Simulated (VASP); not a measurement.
# TiAl (P3m1) in VASP: notebook

TiAl is run at these levels: PBE; tasks: single point.

Program: VASP 6.6.1. These are calculated values, not measurements. Logs are shortened: lines on timing, memory, paths and dates and some standing lists are left out, and cuts for length are marked.

## Step 1: The cell of the first run

It takes space group P3m1 (No. 156, trigonal). Conventional cell: a = 2.905 Å, b = 2.905 Å, c = 4.687 Å, α = 90.00°, β = 90.00°, γ = 120.00°. Ti (site symmetry 3m) has 6 Al at 2.73 to 3.04 Å and 6 Ti at 2.91 Å within 3.6 Å. Within 3.6 Å of Al (site symmetry 3m) lie 6 Ti at 2.73 to 3.04 Å and 6 Al at 2.91 Å.

## Step 2: Single point, PBE (atoms displaced along a vibrational mode, the cell strained)

File INCAR:

```
ALGO = Fast ; EDIFF = 1E-6
ENCUT = 520 ; GGA = PE
ISIF = 2 ; ISMEAR = 0
LASPH = True ; LCHARG = True
LELF = True ; LREAL = False
LVHAR = True ; LWAVE = False
NBANDS = 14 ; NELM = 100
PREC = Accurate ; SIGMA = 0.15
```

File KPOINTS:

```
k-points
0
Gamma
  18 18 10
```

File POSCAR:

```
TiAl
1.0
    2.9050249394      0.0000000000      0.0000000000
   -1.4525124697      2.5158253962      0.0000000000
    0.0000000000      0.0000000000      4.6871662066
Ti Al
1 1
Direct
    0.0000000000      0.0000000000      0.0150359751
    0.3333333333      0.6666666667      0.4733252045
```

Potentials or basis: VASP PAW PBE potentials, release 64 (Ti_sv, Al).

The run is started by

```sh
$ cat potpaw_PBE.64/Ti_sv/POTCAR potpaw_PBE.64/Al/POTCAR > POTCAR
$ mpirun -np 1 vasp_std > vasp.out
```

OUTCAR:

```text
EDIFF = 1E-6
   ENCUT = 520
   GGA = PE
   ISIF = 2
   ISMEAR = 0
   LASPH = True
   LREAL = False
   NELM = 100
   PREC = Accurate

 ion  position               nearest neighbor table
   1  0.000  0.000  0.015-   2 2.73   2 2.73   2 2.73   2 3.04   2 3.04   2 3.04
   2  0.333  0.667  0.473-   1 2.73   1 2.73   1 2.73   1 3.04   1 3.04   1 3.04

  LATTYP: Found a hexagonal cell.
 ALAT       =     2.9050249394
 C/A-ratio  =     1.6134684915

  Lattice vectors:

 A1 = (   2.9050249394,   0.0000000000,   0.0000000000)
 A2 = (  -1.4525124697,   2.5158253962,   0.0000000000)
 A3 = (   0.0000000000,   0.0000000000,   4.6871662066)

Analysis of symmetry for initial positions (statically):
=====================================================================
 Subroutine PRICEL returns:
 Original cell was already a primitive cell.

 Routine SETGRP: Setting up the symmetry group for a
 hexagonal supercell.

 Subroutine GETGRP returns: Found  6 space group operations
 (whereof  6 operations were pure point group operations)
 out of a pool of 24 trial point group operations.

The static configuration has the point symmetry C_3v.

Analysis of symmetry for dynamics (positions and initial velocities):
=====================================================================
 Subroutine PRICEL returns:
 Original cell was already a primitive cell.

 Routine SETGRP: Setting up the symmetry group for a
 hexagonal supercell.

 Subroutine GETGRP returns: Found  6 space group operations
 (whereof  6 operations were pure point group operations)
 out of a pool of 24 trial point group operations.

The dynamic configuration has the point symmetry C_3v.

 Subroutine INISYM returns: Found  6 space group operations
 (whereof  6 operations are pure point group operations),
 and found     1 'primitive' translations

----------------------------------------------------------------------------------------

                                     Primitive cell

  volume of cell :      34.2563

  direct lattice vectors                    reciprocal lattice vectors
     2.905024939  0.000000000  0.000000000     0.344231124  0.198741932  0.000000000
    -1.452512470  2.515825396  0.000000000     0.000000000  0.397483864  0.000000000
     0.000000000  0.000000000  4.687166207     0.000000000  0.000000000  0.213348526

  length of vectors
     2.905024939  2.905024939  4.687166207     0.397483864  0.397483864  0.213348526

  position of ions in fractional coordinates (direct lattice)
     0.000000000  0.000000000  0.015035975
     0.333333333  0.666666667  0.473325205

  ion indices of the primitive-cell ions
   primitive index   ion index
                 1           1
                 2           2

----------------------------------------------------------------------------------------

 KPOINTS: k-points

Automatic generation of k-mesh.
 Grid dimensions read from file:
 generate k-points for:   18   18   10

 Generating k-lattice:

  Cartesian coordinates                     Fractional coordinates (reciprocal lattice)
     0.019123951  0.011041218  0.000000000     0.055555556 -0.000000000  0.000000000
     0.000000000  0.022082437  0.000000000     0.000000000  0.055555556  0.000000000
     0.000000000  0.000000000  0.021334853     0.000000000  0.000000000  0.100000000

  Length of vectors
     0.022082437  0.022082437  0.021334853

  Shift w.r.t. Gamma in fractional coordinates (k-lattice)
     0.000000000  0.000000000  0.000000000

 Subroutine IBZKPT returns following result:
 ===========================================

 Found    330 irreducible k-points:

 Following reciprocal coordinates:
            Coordinates               Weight
  0.000000  0.000000  0.000000      1.000000
  0.055556 -0.000000  0.000000      6.000000
  0.111111 -0.000000  0.000000      6.000000
  0.166667  0.000000  0.000000      6.000000
  0.222222  0.000000  0.000000      6.000000
  0.277778  0.000000  0.000000      6.000000
[... 16 lines left out ...]
  0.333333  0.111111  0.000000     12.000000
  0.388889  0.111111  0.000000     12.000000
 [... further k-points ...]
   k-points           NKPTS =    330   k-points in BZ     NKDIM =    330   number of bands    NBANDS=     14
   number of dos      NEDOS =    301   number of ions     NIONS =      2
   total plane-waves  NPLWV =  20736
   dimension x,y,z NGX =    24 NGY =   24 NGZ =   36
   dimension x,y,z NGXF=    48 NGYF=   48 NGZF=   72
   ions per type =               1   1
   NGX,Y,Z   is equivalent  to a cutoff of  13.73, 13.73, 12.77 a.u.
   NGXF,Y,Z  is equivalent  to a cutoff of  27.47, 27.47, 25.54 a.u.
 SYSTEM =  unknown system
   PREC   = accura    normal or accurate (medium, high low for compatibility)
   ISTART =      0    job   : 0-new  1-cont  2-samecut
   ICHARG =      2    charge: 1-file 2-atom 10-const
   ISPIN  =      1    spin polarized calculation?
   LNONCOLLINEAR =      F non collinear calculations
   LSORBIT =      F    spin-orbit coupling
   LASPH  =      T    aspherical Exc in radial PAW
   ENCUT  =  520.0 eV  38.22 Ry    6.18 a.u.   5.40  5.40  8.72*2*pi/ulx,y,z
   NELM   =    100;   NELMIN=  2; NELMDL= -5     # of ELM steps
   EDIFF  = 0.1E-05   stopping-criterion for ELM
   LREAL  =      F    real-space projection
[... 7 lines left out ...]
   TEBEG  =    0.0;   TEEND  =   0.0 temperature during run
   PSTRESS=    0.0 pullay stress
   NELECT =      15.0000    total number of electrons
   NUPDOWN=      -1.0000    fix difference up-down
   EMIN   =  10.00;   EMAX   =-10.00  energy-range for DOS
   EFERMI =   0.00;   METHOD = LEGACY
   ISMEAR =     0;   SIGMA  =   0.15  broadening in eV -4-tet -1-fermi 0-gaus
   EFERMI_NEDOS =   21; number of points for ismear=-14 and -15
   IALGO  =     68    algorithm
   IMIX   =      4    mixing-type and parameters
     AMIX     =   0.40;   BMIX     =  1.00
     AMIX_MAG =   1.60;   BMIX_MAG =  1.00
  volume/ion in A,a.u.               =      17.13       115.59
  Fermi-wavevector in a.u.,A,eV,Ry     =   1.243154  2.349221 21.026885  1.545432
  Thomas-Fermi vector in A             =   2.377477
   LORBIT       =      0    0 simple, 1 ext, 2 COOP (PROOUT), +10 PAW based schemes
   GGA     = PE    functional components
   LHFCALC =     F    Hartree Fock is set to
   AEXX    =    0.0000 exact exchange contribution
   IVDW    =     0    specifies the selected vdW correction
   LEPSILON=     F    determine dielectric tensor
   LRPA    =     F    only Hartree local field effects (RPA)
 non-spin polarized calculation
 RMM-DIIS sequential band-by-band and
 Gauss-broadening in eV      SIGMA  =   0.15
  energy-cutoff  :      520.00
  volume of cell :       34.26
 maximum number of plane-waves:       966
 NGX is ok and might be reduce to    24

 number of electron      14.9999997 magnetization

 Free energy of the ion-electron system (eV)
  ---------------------------------------------------
  ext. energy  EPLUGINS =         0.00000000
  ---------------------------------------------------
  free energy    TOTEN  =       -11.96476366 eV

  energy without entropy =      -11.93460464  energy(sigma->0) =      -11.94968415

 E-fermi :   7.5638     XC(G=0): -10.7997

 val. band max:        7.5597240089   @ k =   0.3333   0.2778   0.5000
 cond. band min:       7.5649697842   @ k =   0.0000   0.2222   0.4000
 fundamental gap:      0.0052457753
 Fermi energy:         7.5638113511

 k-point     1 :       0.0000    0.0000    0.0000
  band No.  band energies     occupation
      1     -49.0172      2.00000
      2     -25.3310      2.00000
      3     -24.9584      2.00000
      4     -24.9584      2.00000
      5      -1.2015      2.00000
      6       5.2570      2.00000
      7       5.9616      2.00000
      8       8.7740      0.00000
      9       8.7740      0.00000
     10      10.1818      0.00000
     11      10.1818      0.00000
     12      11.4372      0.00000
     13      20.1392      0.00000
     14      20.1392      0.00000

 k-point     2 :       0.0556   -0.0000    0.0000
  band No.  band energies     occupation
      1     -49.0148      2.00000
      2     -25.3285      2.00000
      3     -24.9742      2.00000
      4     -24.9620      2.00000
      5      -1.1268      2.00000
      6       5.3325      2.00000
      7       5.9738      2.00000
      8       8.7019      0.00000
      9       8.8334      0.00000
     10      10.1612      0.00000
     11      10.2011      0.00000
     12      11.4543      0.00000
     13      18.8454      0.00000
     14      19.3632      0.00000

 k-point     3 :       0.1111   -0.0000    0.0000
  band No.  band energies     occupation
      1     -49.0078      2.00000
      2     -25.3214      2.00000
      3     -25.0195      2.00000
      4     -24.9723      2.00000
      5      -0.9038      2.00000
      6       5.5419      2.00000
      7       6.0165      2.00000
      8       8.5038      0.00000
      9       9.0081      0.00000
     10      10.1026      0.00000
     11      10.2609      0.00000
     12      11.5027      0.00000
     13      17.0627      0.00000
     14      18.4574      0.00000
[... 324 lines left out ...]
 k-point    23 :       0.3333    0.1111    0.0000
  band No.  band energies     occupation
      1     -48.9427      2.00000
      2     -25.3974      2.00000
      3     -25.2554      2.00000
      4     -25.0970      2.00000
      5       2.4415      2.00000
      6       6.0536      2.00000
      7       6.4689      2.00000
      8       7.1243      1.99997
      9       9.1750      0.00000
     10      10.2929      0.00000
     11      11.4761      0.00000
     12      11.8536      0.00000
     13      12.7794      0.00000
     14      13.7203      0.00000

 k-point    24 :       0.3889    0.1111    0.0000
  band No.  band energies     occupation
      1     -48.9360      2.00000
      2     -25.4346      2.00000
      3     -25.2487      2.00000
      4     -25.1100      2.00000
      5       3.3801      2.00000
      6       5.4629      2.00000
      7       6.3696      2.00000
      8       6.8359      2.00000
      9       9.0621      0.00000
     10      10.5273      0.00000
     11      11.4594      0.00000
     12      12.1758      0.00000
     13      12.9869      0.00000
     14      13.7728      0.00000

 [... further k-points ...]

------------------------ aborting loop because EDIFF is reached ----------------------------------------

  FORCE on cell =-STRESS in cart. coord.  units (eV):
  Direction    XX          YY          ZZ          XY          YZ          ZX
  --------------------------------------------------------------------------------------
  -------------------------------------------------------------------------------------
  Total       -0.2751807     -0.2751807     -0.0017756      0.0000000      0.0000000      0.0000000
  in kB      -12.8702775    -12.8702775     -0.0830440      0.0000000      0.0000000      0.0000000
  external PRESSURE =      -8.6078663 kB  Pullay stress =       0.0000000 kB

 VOLUME and BASIS-vectors are now :
 -----------------------------------------------------------------------------
  energy-cutoff  :      520.00
  volume of cell :       34.26
      direct lattice vectors                 reciprocal lattice vectors
     2.905024939  0.000000000  0.000000000     0.344231124  0.198741932  0.000000000
    -1.452512470  2.515825396  0.000000000     0.000000000  0.397483864  0.000000000
     0.000000000  0.000000000  4.687166207     0.000000000  0.000000000  0.213348526

 POSITION                                       TOTAL-FORCE (eV/Angst)
 -----------------------------------------------------------------------------------
      0.00000      0.00000      0.07048        -0.000000     -0.000000     -1.317446
     -0.00000      1.67722      2.21855         0.000000      0.000000      1.317446
 -----------------------------------------------------------------------------------
    total drift:                                0.000000     -0.000000     -0.001287

  FREE ENERGIE OF THE ION-ELECTRON SYSTEM (eV)
  ---------------------------------------------------
  free  energy   TOTEN  =       -11.9647636554 eV

  energy  without entropy=      -11.9346046402  energy(sigma->0) =      -11.94968415
```

It took 2.9 min on 1 thread of Intel Xeon Platinum 8488C (Sapphire Rapids), shared host; peak memory 0.28 GiB.

Results:

```
Free energy            : -11.9648 eV
Pressure               : -0.9 GPa
Largest force          : 1.317 eV/Å
Band gap on the k mesh : zero (an odd number of electrons rules out a gap without spin polarisation)
```

Forces on the atoms (eV/Å):
```
Ti   0.000  0.000 -1.317
Al   0.000  0.000  1.317
```

Caveat: the cell differs from its parent crystal (atoms displaced along a vibrational mode, the cell strained); forces of over 1 eV/Å act on the atoms, so gaps and moduli don't describe the material at rest.

## Step 3: Single point, PBE (atoms displaced along a vibrational mode, the cell strained)

File INCAR:

```
PREC = Accurate ; ENCUT = 520
EDIFF = 1E-6 ; ISMEAR = 0
SIGMA = 0.15 ; LREAL = F
LASPH = T ; NELM = 100
ALGO = Fast ; ISIF = 2
LWAVE = F ; LCHARG = T
GGA = PE ; LELF = T
LVHAR = T ; NBANDS = 14
```

File KPOINTS:

```
Automatic mesh
0
Gamma
  18 18 10
```

File POSCAR:

```
TiAl
1.0
    2.9292262778      0.0000000000      0.0000000000
   -1.4646131389      2.5367843700      0.0000000000
    0.0000000000      0.0000000000      4.7262143036
Ti Al
1 1
Direct
    0.0000000000      0.0000000000      0.0225539627
    0.3333333333      0.6666666667      0.4599878068
```

Potentials or basis: VASP PAW PBE potentials, release 64 (Ti_sv, Al).

The run is started by

```sh
$ cat potpaw_PBE.64/Ti_sv/POTCAR potpaw_PBE.64/Al/POTCAR > POTCAR
$ mpirun -np 1 vasp_std > vasp.out
```

OUTCAR:

```text
PREC = Accurate
   ENCUT = 520
   EDIFF = 1E-6
   ISMEAR = 0
   LREAL = F
   LASPH = T
   NELM = 100
   ISIF = 2
   GGA = PE

 ion  position               nearest neighbor table
   1  0.000  0.000  0.023-   2 2.67   2 2.67   2 2.67
   2  0.333  0.667  0.460-   1 2.67   1 2.67   1 2.67

  LATTYP: Found a hexagonal cell.
 ALAT       =     2.9292262778
 C/A-ratio  =     1.6134684915

  Lattice vectors:

 A1 = (   2.9292262778,   0.0000000000,   0.0000000000)
 A2 = (  -1.4646131389,   2.5367843700,   0.0000000000)
 A3 = (   0.0000000000,   0.0000000000,   4.7262143036)

Analysis of symmetry for initial positions (statically):
=====================================================================
 Subroutine PRICEL returns:
 Original cell was already a primitive cell.

 Routine SETGRP: Setting up the symmetry group for a
 hexagonal supercell.

 Subroutine GETGRP returns: Found  6 space group operations
 (whereof  6 operations were pure point group operations)
 out of a pool of 24 trial point group operations.

The static configuration has the point symmetry C_3v.
[... 174 lines left out ...]
      3     -25.2754      2.00000
      4     -25.2754      2.00000
      5      -1.3352      2.00000
      6       4.9517      2.00000
      7       5.8494      2.00000
      8       8.4591      0.00000
      9       8.4591      0.00000
     10       9.8201      0.00000
     11       9.8201      0.00000
     12      11.0500      0.00000
     13      19.6927      0.00000
     14      19.6928      0.00000
[... 377 lines left out ...]
      1     -49.2356      2.00000
      2     -25.7173      2.00000
      3     -25.5433      2.00000
      4     -25.4163      2.00000
      5       3.1496      2.00000
      6       5.1119      2.00000
      7       6.2523      2.00000
      8       6.6145      2.00000
      9       8.7298      0.00000
     10      10.1733      0.00000
     11      11.1030      0.00000
     12      11.8691      0.00000
     13      12.6483      0.00000
     14      13.3327      0.00000

 [... further k-points ...]

------------------------ aborting loop because EDIFF is reached ----------------------------------------

  FORCE on cell =-STRESS in cart. coord.  units (eV):
  Direction    XX          YY          ZZ          XY          YZ          ZX
  --------------------------------------------------------------------------------------
  -------------------------------------------------------------------------------------
  Total       -0.4741799     -0.4741799      0.1616105      0.0000000      0.0000000     -0.0000000
  in kB      -21.6323590    -21.6323590      7.3727613      0.0000000      0.0000000     -0.0000000
  external PRESSURE =     -11.9639856 kB  Pullay stress =       0.0000000 kB

 VOLUME and BASIS-vectors are now :
 -----------------------------------------------------------------------------
  energy-cutoff  :      520.00
  volume of cell :       35.12
      direct lattice vectors                 reciprocal lattice vectors
     2.929226278  0.000000000  0.000000000     0.341387078  0.197099921  0.000000000
    -1.464613139  2.536784370  0.000000000     0.000000000  0.394199843  0.000000000
     0.000000000  0.000000000  4.726214304     0.000000000  0.000000000  0.211585835

 POSITION                                       TOTAL-FORCE (eV/Angst)
 -----------------------------------------------------------------------------------
      0.00000      0.00000      0.10659         0.000000     -0.000000     -1.897851
     -0.00000      1.69119      2.17400        -0.000000      0.000000      1.897851
 -----------------------------------------------------------------------------------
    total drift:                                0.000000     -0.000000     -0.002755

  FREE ENERGIE OF THE ION-ELECTRON SYSTEM (eV)
  ---------------------------------------------------
  free  energy   TOTEN  =       -11.8011924370 eV

  energy  without entropy=      -11.7693612533  energy(sigma->0) =      -11.78527685
```

OSZICAR:

```text
N       E                     dE             d eps       ncg     rms          rms(c)
DAV:   1     0.975564655768E+02    0.97556E+02   -0.67383E+03  9246   0.109E+03
DAV:   2    -0.691842075751E+01   -0.10447E+03   -0.10026E+03  9456   0.303E+02
DAV:   3    -0.132627650291E+02   -0.63443E+01   -0.62022E+01 14738   0.677E+01
[... 21 lines left out ...]
RMM:  25    -0.118011881525E+02   -0.26906E-05   -0.26801E-05 11727   0.234E-02    0.995E-03
RMM:  26    -0.118011899180E+02   -0.17655E-05   -0.20112E-05 11499   0.207E-02    0.823E-03
RMM:  27    -0.118011909249E+02   -0.10069E-05   -0.13348E-05 11800   0.195E-02    0.470E-03
RMM:  28    -0.118011918369E+02   -0.91201E-06   -0.10681E-05 11331   0.171E-02    0.191E-03
RMM:  29    -0.118011924370E+02   -0.60013E-06   -0.68599E-06  9951   0.139E-02
   1 F= -.11801192E+02 E0= -.11785277E+02  d E =-.318312E-01
```

Run time: 3 min. Hardware: 1 thread of Intel Xeon Platinum 8488C (Sapphire Rapids), shared host; peak memory 0.28 GiB.

Results:

| Property | Result |
| --- | --- |
| Free energy | -11.8012 eV |
| Pressure | -1.2 GPa |
| Largest force | 1.898 eV/Å |
| Band gap on the k mesh | zero (an odd number of electrons rules out a gap without spin polarisation) |

Forces in eV/Å, atoms in the order of the input:
```
Ti   0.000  0.000 -1.898
Al   0.000  0.000  1.898
```

Caveat: the cell differs from its parent crystal (atoms displaced along a vibrational mode, the cell strained); forces of over 1 eV/Å act on the atoms, so gaps and moduli don't describe the material at rest.

[end of part 1 of 2]
